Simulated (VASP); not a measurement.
# Mn (Fm-3m) in VASP: a series of runs, part 2 of 2

VASP 6.6.1. The steps go on from the part before.

**3. Single point, PBE, collinear spin (10.74 Å³/atom)**

Input file INCAR:

```
PREC     = Accurate       # precision mode
ENCUT    = 520            # plane-wave cutoff, eV
EDIFF    = 1E-6           # SCF threshold, eV
ISMEAR   = 0              # smearing method
SIGMA    = 0.05           # smearing width, eV
LREAL    = False          # projectors in reciprocal space
LASPH    = True           # aspherical terms in the spheres
NELM     = 150            # most SCF steps
ALGO     = Fast           # electronic algorithm
ISIF     = 2              # what is computed and relaxed
LWAVE    = False          # write WAVECAR
LCHARG   = False          # write CHGCAR
ISPIN    = 2              # spin polarisation
MAGMOM   = 0.09           # initial moments
LORBIT   = 11             # projections on sites
LMAXMIX  = 4              # l up to which the mixer works
GGA      = PE             # functional
NBANDS   = 16             # bands
```

Input file KPOINTS:

```
regular mesh
0
Gamma
  20 20 20
```

Input file POSCAR:

```
Mn
1.0
    0.0000000000      1.7510215378      1.7510215378
    1.7510215378      0.0000000000      1.7510215378
    1.7510215378      1.7510215378      0.0000000000
Mn
1
Direct
    0.0000000000      0.0000000000      0.0000000000
```

Potentials or basis: VASP PAW PBE potentials, release 64 (Mn_pv).

The run is started by

```sh
$ cat potpaw_PBE.64/Mn_pv/POTCAR > POTCAR
$ mpirun -np 1 vasp_std > vasp.out
```

OUTCAR:

```text
PREC = Accurate
   ENCUT = 520
   EDIFF = 1E-6
   ISMEAR = 0
   LREAL = False
   LASPH = True
   NELM = 150
   ISIF = 2
   ISPIN = 2
   LORBIT = 11
   GGA = PE

 ion  position               nearest neighbor table
   1  0.000  0.000  0.000-

  LATTYP: Found a face centered cubic cell.
 ALAT       =     3.5020430756

  Lattice vectors:

 A1 = (   0.0000000000,   1.7510215378,   1.7510215378)
 A2 = (   1.7510215378,   0.0000000000,   1.7510215378)
 A3 = (   1.7510215378,   1.7510215378,   0.0000000000)

Analysis of symmetry for initial positions (statically):
=====================================================================
 Subroutine PRICEL returns:
 Original cell was already a primitive cell.

 Routine SETGRP: Setting up the symmetry group for a
 face centered cubic supercell.

 Subroutine GETGRP returns: Found 48 space group operations
 (whereof 48 operations were pure point group operations)
 out of a pool of 48 trial point group operations.

The static configuration has the point symmetry O_h .

Analysis of symmetry for dynamics (positions and initial velocities):
=====================================================================
 Subroutine PRICEL returns:
 Original cell was already a primitive cell.

 Routine SETGRP: Setting up the symmetry group for a
 face centered cubic supercell.

 Subroutine GETGRP returns: Found 48 space group operations
 (whereof 48 operations were pure point group operations)
 out of a pool of 48 trial point group operations.

The dynamic configuration has the point symmetry O_h .

Analysis of structural, dynamic, and magnetic symmetry:
=====================================================================
 Subroutine PRICEL returns:
 Original cell was already a primitive cell.

 Routine SETGRP: Setting up the symmetry group for a
 face centered cubic supercell.

 Subroutine GETGRP returns: Found 48 space group operations
 (whereof 48 operations were pure point group operations)
 out of a pool of 48 trial point group operations.

[... 135 lines left out ...]
   NGX =  9   NGY =  9   NGZ =  9

 number of electron      12.9999999 magnetization      -0.0013157

 number of electron      12.9999999 magnetization       0.0003352

 Free energy of the ion-electron system (eV)
  ---------------------------------------------------
  ext. energy  EPLUGINS =         0.00000000
  ---------------------------------------------------
  free energy    TOTEN  =        -8.91653372 eV

  energy without entropy =       -8.91423715  energy(sigma->0) =       -8.91538544

 E-fermi :  10.5236     XC(G=0): -14.0267

 val. band max:       10.5233788752   @ k =  -0.3000   0.3000   0.0000
 cond. band min:      10.5375984187   @ k =  -0.4000   0.3000   0.1500
 fundamental gap:      0.0142195435
 Fermi energy:        10.5235690520

 spin component 1

 k-point     1 :       0.0000    0.0000    0.0000
  band No.  band energies     occupation
      1     -37.1444      1.00000
      2     -37.1444      1.00000
      3     -37.1444      1.00000
      4       2.1993      1.00000
      5       9.3623      1.00000
      6       9.3623      1.00000
[... 435 lines left out ...]
      5       9.3311      1.00000
      6       9.4294      1.00000
[... 8 lines left out ...]
     15      40.8845      0.00000
     16      42.5149      0.00000

 [... further k-points ...]

 spin component 2

 k-point     1 :       0.0000    0.0000    0.0000
  band No.  band energies     occupation
      1     -37.1441      1.00000
      2     -37.1441      1.00000
      3     -37.1440      1.00000
      4       2.1994      1.00000
      5       9.3625      1.00000
      6       9.3625      1.00000
[... 435 lines left out ...]
      5       9.3314      1.00000
      6       9.4296      1.00000
[... 8 lines left out ...]
     15      40.8832      0.00000
     16      42.3835      0.00000

 [... further k-points ...]

------------------------ aborting loop because EDIFF is reached ----------------------------------------

  FORCE on cell =-STRESS in cart. coord.  units (eV):
  Direction    XX          YY          ZZ          XY          YZ          ZX
  --------------------------------------------------------------------------------------
  -------------------------------------------------------------------------------------
  Total       -0.0044552     -0.0044552     -0.0044552      0.0000000      0.0000000      0.0000000
  in kB       -0.6647690     -0.6647690     -0.6647690      0.0000000      0.0000000      0.0000000
  external PRESSURE =      -0.6647690 kB  Pullay stress =       0.0000000 kB

 VOLUME and BASIS-vectors are now :
 -----------------------------------------------------------------------------
  energy-cutoff  :      520.00
  volume of cell :       10.74
      direct lattice vectors                 reciprocal lattice vectors
     0.000000000  1.751021538  1.751021538    -0.285547601  0.285547601  0.285547601
     1.751021538  0.000000000  1.751021538     0.285547601 -0.285547601  0.285547601
     1.751021538  1.751021538  0.000000000     0.285547601  0.285547601 -0.285547601

 POSITION                                       TOTAL-FORCE (eV/Angst)
 -----------------------------------------------------------------------------------
      0.00000      0.00000      0.00000        -0.000000     -0.000000      0.000000
 -----------------------------------------------------------------------------------
    total drift:                                0.000000     -0.000000      0.000000

  FREE ENERGIE OF THE ION-ELECTRON SYSTEM (eV)
  ---------------------------------------------------
  free  energy   TOTEN  =        -8.9165337248 eV

  energy  without entropy=       -8.9142371508  energy(sigma->0) =       -8.91538544

 total charge

# of ion       s       p       d       tot
------------------------------------------
    1        0.428   6.405   5.150  11.983

 magnetization (x)

# of ion       s       p       d       tot
------------------------------------------
    1       -0.000   0.000   0.000   0.000
```

It took 55 s on 1 thread of Intel Xeon 6975P-C (Granite Rapids), shared host; peak memory 0.17 GiB.

What came out:

```yaml
Free_energy: -8.9165 eV
Pressure: -0.1 GPa
Net_moment: 0.00 μB per cell
Valence_electrons_inside_the_program's_atomic_spheres: Mn 11.98
```

**4. Single point, PBE, collinear spin, ferromagnetic start**

Input file INCAR:

```
PREC = Accurate ; ENCUT = 520
EDIFF = 1E-6 ; ISMEAR = 0
SIGMA = 0.05 ; LREAL = F
LASPH = T ; NELM = 150
ALGO = Normal ; ISIF = 2
LWAVE = F ; LCHARG = F
ISPIN = 2 ; MAGMOM = 0.5
LORBIT = 11 ; LMAXMIX = 4
GGA = PE ; NBANDS = 16
```

Input file KPOINTS:

```
Automatic mesh
0
Gamma
  20 20 20
```

POSCAR is that of step 3.

The run is started by

```sh
$ cat potpaw_PBE.64/Mn_pv/POTCAR > POTCAR
$ mpirun -np 1 vasp_std > vasp.out
```

Wall time 36 s (1 thread of Intel Xeon 6975P-C (Granite Rapids), shared host); peak memory 0.17 GiB.

It converged, with:

```
Free energy                                           : -8.9166 eV
Pressure                                              : 0.0 GPa
Net moment                                            : 0.08 μB per cell
Site moments                                          : Mn +0.08 μB
Valence electrons inside the program's atomic spheres : Mn 11.98
```

Levels at points of the mesh, in eV from the Fermi level:
Spin up:
```
           k point  band 4  band 5  band 6  band 7  band 8  band 9  band 10  band 11
(0.00, 0.00, 0.00)   -8.33   -1.18   -1.18   -1.18    0.47    0.47    21.39    27.19
(0.50, 0.00, 0.00)   -4.57   -1.32   -1.32    0.47    1.66    1.66     9.02    20.21
(0.50, 0.50, 0.00)   -4.78   -3.95    1.60    1.99    1.99    3.52    12.24    15.89
```
Spin down:
| k point | band 4 | band 5 | band 6 | band 7 | band 8 | band 9 | band 10 | band 11 |
| --- | --- | --- | --- | --- | --- | --- | --- | --- |
| (0.00, 0.00, 0.00) | -8.31 | -1.13 | -1.13 | -1.13 | 0.60 | 0.60 | 21.39 | 27.23 |
| (0.50, 0.00, 0.00) | -4.53 | -1.23 | -1.23 | 0.49 | 1.75 | 1.75 | 9.06 | 20.22 |
| (0.50, 0.50, 0.00) | -4.70 | -3.91 | 1.74 | 2.03 | 2.03 | 3.53 | 12.31 | 15.92 |

**5. Single point, PBE, collinear spin, ferromagnetic start (10.98 Å³/atom)**

This run uses another cell than the first one, of 10.98 Å³/atom.

Input file INCAR:

```
SYSTEM = Mn
PREC     = Accurate       ! precision mode
ENCUT    = 520            ! plane-wave cutoff, eV
EDIFF    = 1E-6           ! SCF threshold, eV
ISMEAR   = 0              ! smearing method
SIGMA    = 0.05           ! smearing width, eV
LREAL    = .FALSE.        ! projectors in reciprocal space
LASPH    = .TRUE.         ! aspherical terms in the spheres
NELM     = 150            ! most SCF steps
ALGO     = Normal         ! electronic algorithm
ISIF     = 2              ! what is computed and relaxed
LWAVE    = .FALSE.        ! write WAVECAR
LCHARG   = .FALSE.        ! write CHGCAR
ISPIN    = 2              ! spin polarisation
MAGMOM   = 0.18           ! initial moments
LORBIT   = 11             ! projections on sites
LMAXMIX  = 4              ! l up to which the mixer works
GGA      = PE             ! functional
NBANDS   = 16             ! bands
```

Input file KPOINTS:

```
regular mesh
0
G
  20 20 20
  0 0 0
```

Input file POSCAR:

```
Mn
1.0
    0.0000000000      1.7640922479      1.7640922479
    1.7640922479      0.0000000000      1.7640922479
    1.7640922479      1.7640922479      0.0000000000
Mn
1
Direct
    0.0000000000      0.0000000000      0.0000000000
```

The run is started by

```sh
$ cat potpaw_PBE.64/Mn_pv/POTCAR > POTCAR
$ mpirun -np 1 vasp_std > vasp.out
```

Run time: 46 s. Hardware: 1 thread of Intel Xeon 6975P-C (Granite Rapids), shared host; peak memory 0.18 GiB.

Results (log left out):

```
Free energy                                           : -8.9121 eV
Pressure                                              : -5.9 GPa
Net moment                                            : 0.09 μB per cell
Site moments                                          : Mn +0.09 μB
Valence electrons inside the program's atomic spheres : Mn 11.94
```

Levels at points of the mesh, in eV from the Fermi level:
Spin up:
| k point | band 5 | band 6 | band 7 | band 8 | band 9 | band 10 |
| --- | --- | --- | --- | --- | --- | --- |
| (0.00, 0.00, 0.00) | -1.14 | -1.14 | -1.14 | 0.44 | 0.44 | 21.25 |
| (0.50, 0.00, 0.00) | -1.28 | -1.28 | 0.45 | 1.60 | 1.60 | 8.77 |
| (0.50, 0.50, 0.00) | -3.82 | 1.54 | 1.92 | 1.92 | 3.43 | 11.96 |
Spin down:
```
           k point  band 5  band 6  band 7  band 8  band 9  band 10
(0.00, 0.00, 0.00)   -1.09   -1.09   -1.09    0.59    0.59    21.24
(0.50, 0.00, 0.00)   -1.18   -1.18    0.47    1.70    1.70     8.82
(0.50, 0.50, 0.00)   -3.78    1.69    1.97    1.97    3.45    12.05
```

Caveat: the cell stands under tension.

**6. Overview**

```tsv
spin	cell	gap on the mesh (eV)	pressure (GPa)	moment (μB)
off	a = 2.476 Å, angles 60.0°, 1 atom	none	0.0	-
collinear	a = 2.476 Å, angles 60.0°, 1 atom	none	-0.1	0.00
collinear, ferromagnetic start	a = 2.476 Å, angles 60.0°, 1 atom	none	0.0	0.08
collinear, ferromagnetic start	a = 2.495 Å, angles 60.0°, 1 atom	none	-5.9	0.09
```

Alike in all rows: task single point; level PBE; potentials or basis VASP PAW PBE potentials, release 64 (Mn_pv); k mesh 20 × 20 × 20; cutoff (eV) 520; smearing gaussian 0.05 eV.

Caveats: the cell stands under tension (at least some runs).

Absolute energies hang on the potentials; compare differences alone.
